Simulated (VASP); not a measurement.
# SnO2 (Pnnm) in VASP: single point with PBE

Aim: the single point of SnO2 with PBE.

Everything below comes from runs of VASP 6.6.1. Logs are shortened: lines on timing, memory, paths and dates and some standing lists are left out, and cuts for length are marked.

### Step 1. The cell of the first run

The structure is orthorhombic, space group Pnnm (No. 58). Conventional cell: a = 4.823 Å, b = 4.823 Å, c = 2.985 Å, α = 90.00°, β = 90.00°, γ = 90.00°. Sn (site symmetry 2/m) has 6 O at 2.02 to 2.06 Å within 2.7 Å. Within 3.0 Å of O (site symmetry m) lie 3 Sn at 2.02 to 2.06 Å and 11 O at 2.71 to 2.99 Å.

### Step 2. Single point, PBE (11.57 Å³/atom)

INCAR reads:

```
SYSTEM = SnO2
ALGO     = Normal         ! electronic algorithm
EDIFF    = 1E-6           ! SCF threshold, eV
ENCUT    = 520            ! plane-wave cutoff, eV
GGA      = PE             ! functional
ISIF     = 2              ! what is computed and relaxed
ISMEAR   = 0              ! smearing method
LASPH    = .TRUE.         ! aspherical terms in the spheres
LCHARG   = .FALSE.        ! write CHGCAR
LREAL    = .FALSE.        ! projectors in reciprocal space
LWAVE    = .FALSE.        ! write WAVECAR
NBANDS   = 35             ! bands
NELM     = 60             ! most SCF steps
PREC     = Accurate       ! precision mode
SIGMA    = 0.05           ! smearing width, eV
```

KPOINTS reads:

```
k-points
0
G
  6 6 10
  0 0 0
```

POSCAR reads:

```
SnO2
1.0
    4.8226891020      0.0000000000      0.0000000000
    0.0000000000      4.8227027514      0.0000000000
    0.0000000000      0.0000000000      2.9852445541
Sn O
2 4
Direct
    0.5000000000      0.5000000000      0.5000000000
    0.0000000000      0.0000000000      0.0000000000
    0.2825781826      0.3216309504      0.0000000000
    0.7825781826      0.1783690496      0.5000000000
    0.2174218174      0.8216309504      0.5000000000
    0.7174218174      0.6783690496      0.0000000000
```

Potentials or basis: VASP PAW PBE potentials, release 64 (Sn_d, O).

The run is started by

```console
> cat potpaw_PBE.64/Sn_d/POTCAR potpaw_PBE.64/O/POTCAR > POTCAR
> mpirun -np 1 vasp_std > vasp.out
```

OUTCAR:

```text
SYSTEM = SnO2
   EDIFF = 1E-6
   ENCUT = 520
   GGA = PE
   ISIF = 2
   ISMEAR = 0
   LASPH = .TRUE.
   LREAL = .FALSE.
   NELM = 60
   PREC = Accurate

 ion  position               nearest neighbor table
   1  0.500  0.500  0.500-   3 2.02   6 2.02   3 2.02   6 2.02   5 2.06   4 2.06   2 3.72   2 3.72
                             2 3.72   2 3.72   2 3.72   2 3.72   2 3.72   2 3.72
   2  0.000  0.000  0.000-   4 2.02   5 2.02   4 2.02   5 2.02   3 2.06   6 2.06   1 3.72   1 3.72
                             1 3.72   1 3.72   1 3.72   1 3.72   1 3.72   1 3.72
   3  0.283  0.322  0.000-   1 2.02   1 2.02   2 2.06
   4  0.783  0.178  0.500-   2 2.02   2 2.02   1 2.06
   5  0.217  0.822  0.500-   2 2.02   2 2.02   1 2.06
   6  0.717  0.678  0.000-   1 2.02   1 2.02   2 2.06

  LATTYP: Found a simple tetragonal cell.
 ALAT       =     4.8226891020
 C/A-ratio  =     0.6190000000

  Lattice vectors:

 A1 = (   4.8226891020,   0.0000000000,   0.0000000000)
 A2 = (   0.0000000000,   4.8227027514,   0.0000000000)
 A3 = (   0.0000000000,   0.0000000000,   2.9852445541)

Analysis of symmetry for initial positions (statically):
=====================================================================
 Subroutine PRICEL returns:
 Original cell was already a primitive cell.

 Routine SETGRP: Setting up the symmetry group for a
 simple tetragonal supercell.

 Subroutine GETGRP returns: Found  8 space group operations
 (whereof  4 operations were pure point group operations)
 out of a pool of 16 trial point group operations.

The static configuration has the point symmetry C_2h.
 The point group associated with its full space group is D_2h.

Analysis of symmetry for dynamics (positions and initial velocities):
=====================================================================
 Subroutine PRICEL returns:
 Original cell was already a primitive cell.

 Routine SETGRP: Setting up the symmetry group for a
 simple tetragonal supercell.

 Subroutine GETGRP returns: Found  8 space group operations
 (whereof  4 operations were pure point group operations)
 out of a pool of 16 trial point group operations.

The dynamic configuration has the point symmetry C_2h.
 The point group associated with its full space group is D_2h.

 Subroutine INISYM returns: Found  8 space group operations
 (whereof  4 operations are pure point group operations),
 and found     1 'primitive' translations

[... 103 lines left out ...]
   LREAL  =      F    real-space projection
   EDIFFG = 0.1E-04   stopping-criterion for IOM
   NSW    =      0    number of steps for IOM
   IBRION =     -1    ionic relax: 0-MD 1-quasi-New 2-CG
   NFREE  =      0    steps in history (QN), initial steepest desc. (CG)
   ISIF   =      2    stress and relaxation
   ISYM   =      2    0-nonsym 1-usesym 2-fastsym
   POTIM  = 0.5000    time-step for ionic-motion
   TEBEG  =    0.0;   TEEND  =   0.0 temperature during run
   PSTRESS=    0.0 pullay stress
   NELECT =      52.0000    total number of electrons
   NUPDOWN=      -1.0000    fix difference up-down
   EMIN   =  10.00;   EMAX   =-10.00  energy-range for DOS
   EFERMI =   0.00;   METHOD = LEGACY
   ISMEAR =     0;   SIGMA  =   0.05  broadening in eV -4-tet -1-fermi 0-gaus
   EFERMI_NEDOS =   21; number of points for ismear=-14 and -15
   IALGO  =     38    algorithm
   IMIX   =      4    mixing-type and parameters
     AMIX     =   0.40;   BMIX     =  1.00
     AMIX_MAG =   1.60;   BMIX_MAG =  1.00
  volume/ion in A,a.u.               =      11.57        78.09
  Fermi-wavevector in a.u.,A,eV,Ry     =   1.486698  2.809452 30.072557  2.210271
  Thomas-Fermi vector in A             =   2.599952
   LORBIT       =      0    0 simple, 1 ext, 2 COOP (PROOUT), +10 PAW based schemes
   GGA     = PE    functional components
   LHFCALC =     F    Hartree Fock is set to
   AEXX    =    0.0000 exact exchange contribution
   IVDW    =     0    specifies the selected vdW correction
   LEPSILON=     F    determine dielectric tensor
   LRPA    =     F    only Hartree local field effects (RPA)
 non-spin polarized calculation
 Gauss-broadening in eV      SIGMA  =   0.05
  energy-cutoff  :      520.00
  volume of cell :       69.43
 maximum number of plane-waves:      1892
   NGX = 17   NGY = 17   NGZ = 11

 number of electron      52.0000011 magnetization

 Free energy of the ion-electron system (eV)
  ---------------------------------------------------
  ext. energy  EPLUGINS =         0.00000000
  ---------------------------------------------------
  free energy    TOTEN  =       -36.62380423 eV

  energy without entropy =      -36.62380423  energy(sigma->0) =      -36.62380423

 E-fermi :   6.6234     XC(G=0): -11.4000

 val. band max:        6.4015843619   @ k =   0.0000   0.0000   0.0000
 cond. band min:       8.1745603488   @ k =   0.0000   0.0000   0.0000
 fundamental gap:      1.7729759870
 Fermi energy:         6.6233582663

 k-point     1 :       0.0000    0.0000    0.0000
  band No.  band energies     occupation
      1     -14.7849      2.00000
      2     -14.0617      2.00000
      3     -13.5905      2.00000
      4     -13.5123      2.00000
      5     -13.5070      2.00000
      6     -13.3787      2.00000
[... 901 lines left out ...]
     34      18.5605      0.00000
     35      18.9589      0.00000

 [... further k-points ...]

------------------------ aborting loop because EDIFF is reached ----------------------------------------

  FORCE on cell =-STRESS in cart. coord.  units (eV):
  Direction    XX          YY          ZZ          XY          YZ          ZX
  --------------------------------------------------------------------------------------
  -------------------------------------------------------------------------------------
  Total        4.8166948      5.9437368     16.4932268     -0.0000000      0.0000000      0.0000000
  in kB      111.1475866    137.1546324    380.5892684     -0.0000000      0.0000000      0.0000000
  external PRESSURE =     209.6304958 kB  Pullay stress =       0.0000000 kB

 VOLUME and BASIS-vectors are now :
 -----------------------------------------------------------------------------
  energy-cutoff  :      520.00
  volume of cell :       69.43
      direct lattice vectors                 reciprocal lattice vectors
     4.822689102  0.000000000  0.000000000     0.207353196  0.000000000  0.000000000
     0.000000000  4.822702751  0.000000000     0.000000000  0.207352609  0.000000000
     0.000000000  0.000000000  2.985244554     0.000000000  0.000000000  0.334980931

 POSITION                                       TOTAL-FORCE (eV/Angst)
 -----------------------------------------------------------------------------------
      2.41134      2.41135      1.49262         0.000000      0.000000      0.000000
      0.00000      0.00000      0.00000         0.000000      0.000000      0.000000
      1.36279      1.55113      0.00000        -0.030916     -0.022822      0.000000
      3.77413      0.86022      1.49262        -0.030916      0.022822      0.000000
      1.04856      3.96248      1.49262         0.030916     -0.022822     -0.000000
      3.45990      3.27157      0.00000         0.030916      0.022822     -0.000000
 -----------------------------------------------------------------------------------
    total drift:                                0.000000      0.000000      0.000000

  FREE ENERGIE OF THE ION-ELECTRON SYSTEM (eV)
  ---------------------------------------------------
  free  energy   TOTEN  =       -36.6238042287 eV

  energy  without entropy=      -36.6238042287  energy(sigma->0) =      -36.62380423
```

stdout:

```text
POSCAR found type information on POSCAR SnO
 POSCAR found :  2 types and       6 ions
 scaLAPACK will be used
 LDA part: xc-table for (Slater+PW92), standard interpolation
 POSCAR, INCAR and KPOINTS ok, starting setup
 FFT: planning ... GRIDC
 FFT: planning ... GRID_SOFT
 FFT: planning ... GRID
 WAVECAR not read
 entering main loop
```

Run time: 3.3 min. Hardware: 1 thread of Oxide Virtual Turin-like, shared host; peak memory 0.26 GiB.

What came out:

- Free energy: -36.6238 eV
- Pressure: 21.0 GPa
- Largest force: 0.038 eV/Å
- Band gap on the k mesh: 1.77 eV

Forces on the atoms (eV/Å):
```
Sn   0.000  0.000  0.000
Sn   0.000  0.000  0.000
O   -0.031 -0.023  0.000
O   -0.031  0.023  0.000
O    0.031 -0.023  0.000
O    0.031  0.023  0.000
```

Stress tensor (GPa, compression positive):
```
11.11  0.00  0.00
 0.00 13.72  0.00
 0.00  0.00 38.06
```

Caveat: the stress differs along the axes, from 11 to 38 GPa; spin-orbit coupling is left out, which moves the levels of the heavy elements.
